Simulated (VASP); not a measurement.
# CoPtO2 (R-3m) in VASP: notebook

The runs below take CoPtO2 through relaxation of shape and atoms at fixed volume, with PBE.

All numbers are computed with VASP 6.6.1; they aren't measurements. Logs are shortened: lines on timing, memory, paths and dates and some standing lists are left out, and cuts for length are marked.

**1. The cell of the first run**

Symmetry: R-3m, No. 166, trigonal system. The conventional cell has a = 2.873 Å, b = 2.873 Å, c = 18.028 Å, α = 90.00°, β = 90.00°, γ = 120.00°. Within 2.6 Å of Co (site symmetry -3m) lie 6 O at 1.93 Å. Pt (site symmetry -3m) has 2 O at 2.03 Å within 2.7 Å. Within 2.6 Å of O (site symmetry 3m) lie 3 Co at 1.93 Å and 1 Pt at 2.03 Å and 3 O at 2.57 Å.

**2. Relaxation of shape and atoms at fixed volume, PBE (volume scaled by 1.020)**

Input file INCAR:

```
ALGO = Normal ; EDIFF = 1E-7
EDIFFG = -0.01 ; ENCUT = 600
GGA = PE ; IBRION = 2
ISIF = 4 ; ISMEAR = 0
LASPH = T ; LCHARG = F
LREAL = F ; LWAVE = F
NELM = 60 ; NSW = 60
PREC = Accurate ; SIGMA = 0.05
```

Input file KPOINTS:

```
k-points
0
Gamma
  14 14 14
```

Input file POSCAR:

```
CoPtO2
1.0
    1.4364616210      0.8293415036      6.0092753211
   -1.4364616210      0.8293415036      6.0092753211
    0.0000000000     -1.6586830071      6.0092753211
Co Pt O
1 1 2
Direct
    0.5000000000      0.5000000000      0.5000000000
    0.0000000000      0.0000000000      0.0000000000
    0.8876551476      0.8876551476      0.8876551476
    0.1123448524      0.1123448524      0.1123448524
```

Potentials or basis: VASP PAW PBE potentials, release 64 (Co, Pt, O).

Started as:

```bash
$ cat potpaw_PBE.64/Co/POTCAR potpaw_PBE.64/Pt/POTCAR potpaw_PBE.64/O/POTCAR > POTCAR
$ mpirun -np 1 vasp_std > vasp.out
```

OUTCAR:

```text
EDIFF = 1E-7
   EDIFFG = -0.01
   ENCUT = 600
   GGA = PE
   IBRION = 2
   ISIF = 4
   ISMEAR = 0
   LASPH = T
   LREAL = F
   NELM = 60
   NSW = 60
   PREC = Accurate

 ion  position               nearest neighbor table
   1  0.500  0.500  0.500-   4 1.93   4 1.93   3 1.93   3 1.93   4 1.93   3 1.93
   2  0.000  0.000  0.000-   3 2.03   4 2.03
   3  0.888  0.888  0.888-   1 1.93   1 1.93   1 1.93   2 2.03
   4  0.112  0.112  0.112-   1 1.93   1 1.93   1 1.93   2 2.03

  LATTYP: Found a trigonal (rhomboedric) cell.
 ALAT       =     6.2339890281
 COS(alpha) =     0.8938094225

  Lattice vectors:

 A1 = (   1.4364616210,   0.8293415036,   6.0092753211)
 A2 = (  -1.4364616210,   0.8293415036,   6.0092753211)
 A3 = (   0.0000000000,  -1.6586830071,   6.0092753211)

Analysis of symmetry for initial positions (statically):
=====================================================================
 Subroutine PRICEL returns:
 Original cell was already a primitive cell.

 Routine SETGRP: Setting up the symmetry group for a
 trigonal (rhombohedral) supercell.

 Subroutine GETGRP returns: Found 12 space group operations
 (whereof 12 operations were pure point group operations)
 out of a pool of 12 trial point group operations.

The static configuration has the point symmetry D_3d.

Analysis of symmetry for dynamics (positions and initial velocities):
=====================================================================
 Subroutine PRICEL returns:
 Original cell was already a primitive cell.

 Routine SETGRP: Setting up the symmetry group for a
 trigonal (rhombohedral) supercell.

 Subroutine GETGRP returns: Found 12 space group operations
 (whereof 12 operations were pure point group operations)
 out of a pool of 12 trial point group operations.

The dynamic configuration has the point symmetry D_3d.

 Subroutine INISYM returns: Found 12 space group operations
 (whereof 12 operations are pure point group operations),
 and found     1 'primitive' translations

----------------------------------------------------------------------------------------

                                     Primitive cell

  volume of cell :      42.9537

  direct lattice vectors                    reciprocal lattice vectors
     1.436461621  0.829341504  6.009275321     0.348077521  0.200962650  0.055469806
    -1.436461621  0.829341504  6.009275321    -0.348077521  0.200962650  0.055469806
     0.000000000 -1.658683007  6.009275321     0.000000000 -0.401925301  0.055469806

  length of vectors
     6.233989028  6.233989028  6.233989028     0.405734946  0.405734946  0.405734946

  position of ions in fractional coordinates (direct lattice)
     0.500000000  0.500000000  0.500000000
     0.000000000  0.000000000  0.000000000
     0.887655148  0.887655148  0.887655148
     0.112344852  0.112344852  0.112344852

  ion indices of the primitive-cell ions
   primitive index   ion index
                 1           1
                 2           2
                 3           3
                 4           4

----------------------------------------------------------------------------------------

 KPOINTS: k-points

Automatic generation of k-mesh.
 Grid dimensions read from file:
 generate k-points for:   14   14   14

 Generating k-lattice:

  Cartesian coordinates                     Fractional coordinates (reciprocal lattice)
     0.024862680  0.014354475  0.003962129     0.071428571  0.000000000  0.000000000
    -0.024862680  0.014354475  0.003962129     0.000000000  0.071428571  0.000000000
     0.000000000 -0.028708950  0.003962129     0.000000000  0.000000000  0.071428571

  Length of vectors
     0.028981068  0.028981068  0.028981068

  Shift w.r.t. Gamma in fractional coordinates (k-lattice)
     0.000000000  0.000000000  0.000000000

 Subroutine IBZKPT returns following result:
 ===========================================

 Found    288 irreducible k-points:

 Following reciprocal coordinates:
            Coordinates               Weight
  0.000000  0.000000  0.000000      1.000000
[... 38 lines left out ...]
   NELECT =      31.0000    total number of electrons
   NUPDOWN=      -1.0000    fix difference up-down
   EMIN   =  10.00;   EMAX   =-10.00  energy-range for DOS
   EFERMI =   0.00;   METHOD = LEGACY
   ISMEAR =     0;   SIGMA  =   0.05  broadening in eV -4-tet -1-fermi 0-gaus
   EFERMI_NEDOS =   21; number of points for ismear=-14 and -15
   IALGO  =     38    algorithm
   IMIX   =      4    mixing-type and parameters
     AMIX     =   0.40;   BMIX     =  1.00
     AMIX_MAG =   1.60;   BMIX_MAG =  1.00
  volume/ion in A,a.u.               =      10.74        72.47
  Fermi-wavevector in a.u.,A,eV,Ry     =   1.468459  2.774985 29.339217  2.156372
  Thomas-Fermi vector in A             =   2.583954
   LORBIT       =      0    0 simple, 1 ext, 2 COOP (PROOUT), +10 PAW based schemes
   GGA     = PE    functional components
   LHFCALC =     F    Hartree Fock is set to
   AEXX    =    0.0000 exact exchange contribution
   IVDW    =     0    specifies the selected vdW correction
   LEPSILON=     F    determine dielectric tensor
   LRPA    =     F    only Hartree local field effects (RPA)
 conjugate gradient relaxation of ions
 non-spin polarized calculation
 Gauss-broadening in eV      SIGMA  =   0.05
  energy-cutoff  :      600.00
  volume of cell :       42.95
 maximum number of plane-waves:      1451
 NGX is ok and might be reduce to    50
   NGX = 25   NGY = 25   NGZ = 25

--------------------------------------- Ionic step        1  -------------------------------------------

 number of electron      31.0000003 magnetization

 Free energy of the ion-electron system (eV)
  ---------------------------------------------------
  ext. energy  EPLUGINS =         0.00000000
  ---------------------------------------------------
  free energy    TOTEN  =       -26.44782391 eV

  energy without entropy =      -26.44658092  energy(sigma->0) =      -26.44720241

------------------------ aborting loop because EDIFF is reached ----------------------------------------

  FORCE on cell =-STRESS in cart. coord.  units (eV):
  Direction    XX          YY          ZZ          XY          YZ          ZX
  --------------------------------------------------------------------------------------
  -------------------------------------------------------------------------------------
  Total       -1.1272878     -1.1272878     -1.4500481      0.0000000     -0.0000000     -0.0000000
  in kB      -42.0479282    -42.0479282    -54.0869169      0.0000000     -0.0000000     -0.0000000
  external PRESSURE =     -46.0609245 kB  Pullay stress =       0.0000000 kB
[... 99 lines left out ...]
  energy  without entropy=      -26.4469020266  energy(sigma->0) =      -26.44753777

--------------------------------------- Ionic step        4  -------------------------------------------

 number of electron      31.0000002 magnetization

 Free energy of the ion-electron system (eV)
  ---------------------------------------------------
  ext. energy  EPLUGINS =         0.00000000
  ---------------------------------------------------
  free energy    TOTEN  =       -26.44822521 eV

  energy without entropy =      -26.44695313  energy(sigma->0) =      -26.44758917

 E-fermi :   8.1217     XC(G=0): -12.4127

 val. band max:        8.1194400767   @ k =  -0.2143  -0.2857   0.1429
 cond. band min:       8.1341020718   @ k =  -0.4286  -0.4286   0.0714
 fundamental gap:      0.0146619950
 Fermi energy:         8.1216914186

 k-point     1 :       0.0000    0.0000    0.0000
  band No.  band energies     occupation
      1     -13.1395      2.00000
      2     -11.3595      2.00000
      3      -1.1768      2.00000
      4       1.3459      2.00000
      5       1.8225      2.00000
      6       1.8225      2.00000
[... 11 lines left out ...]
     18       9.8050      0.00000
     19      10.6010      0.00000
[... 489 lines left out ...]
      3      -0.3976      2.00000
      4       0.9043      2.00000
      5       1.9220      2.00000
      6       2.2816      2.00000
[... 11 lines left out ...]
     18       9.3456      0.00000
     19      11.3756      0.00000

 [... further k-points ...]
[... 5 lines left out ...]
  --------------------------------------------------------------------------------------
  -------------------------------------------------------------------------------------
  Total       -1.1814937     -1.1814937     -1.1822845      0.0000000     -0.0000000      0.0000000
  in kB      -44.0698147    -44.0698147    -44.0993088      0.0000000     -0.0000000      0.0000000
  external PRESSURE =     -44.0796461 kB  Pullay stress =       0.0000000 kB
[... 19 lines left out ...]
  FREE ENERGIE OF THE ION-ELECTRON SYSTEM (eV)
  ---------------------------------------------------
  free  energy   TOTEN  =       -26.4482252097 eV

  energy  without entropy=      -26.4469531262  energy(sigma->0) =      -26.44758917

 reached required accuracy - stopping structural energy minimisation
```

Wall time 26 min (1 thread of Intel Xeon 6975P-C (Granite Rapids), shared host); peak memory 0.64 GiB.

What came out:

```
Free energy                  : -26.4482 eV
Energy gained by relaxing    : 0.1 meV/atom
Ionic steps                  : 4
Pressure after relaxing      : -4.4 GPa
Largest force after relaxing : 0.004 eV/Å
```

Forces in eV/Å, atoms in the order of the input:
```
Co   0.000  0.000  0.000
Pt   0.000  0.000  0.000
O    0.000  0.000  0.004
O    0.000  0.000 -0.004
```

The path:
| step | energy change (eV) | largest force (eV/Å) | pressure (GPa) | volume (Å³) |
| --- | --- | --- | --- | --- |
| 1 | 0.0000 | 0.0094 | -4.61 | 42.95 |
| 2 | -0.0003 | 0.0403 | -4.41 | 42.95 |
| 3 | -0.0003 | 0.0348 | -4.46 | 42.95 |
| 4 | -0.0004 | 0.0040 | -4.41 | 42.95 |

Final structure:
```
Co Pt O
1.0
     1.43819    0.83034    5.99486
    -1.43819    0.83034    5.99486
     0.00000   -1.66068    5.99486
Co Pt O
1 1 2
Cartesian
  0.0000 0.0000 8.9923
  0.0000 0.0000 0.0000
  0.0000 0.0000 15.9621
  0.0000 0.0000 2.0225
```

Levels at points of the mesh, in eV from the Fermi level:
```tsv
k point	band 13	band 14	band 15	band 16	band 17	band 18	band 19
(0.00, 0.00, 0.00)	-1.92	-1.64	-1.64	-1.49	1.68	1.68	2.48
(0.50, 0.00, 0.00)	-1.27	-1.05	-0.18	0.84	1.07	1.17	2.41
(0.50, 0.50, 0.00)	-1.27	-1.09	-0.18	-0.01	1.57	1.93	2.42
(0.50, 0.50, 0.50)	-1.82	-0.90	-0.84	-0.84	1.29	1.29	3.73
```

Caveat: the cell differs from its parent crystal (volume scaled by 1.020); spin-orbit coupling is left out, which moves the levels of the heavy elements; an odd number of electrons without spin polarisation forces a metal; a magnetic or distorted state may lie lower; the run has no spin polarisation; semilocal functionals often make such compounds metallic where correlation or magnetic order opens a gap, which also shifts bond lengths.

(Part 1 of 2 ends here.)
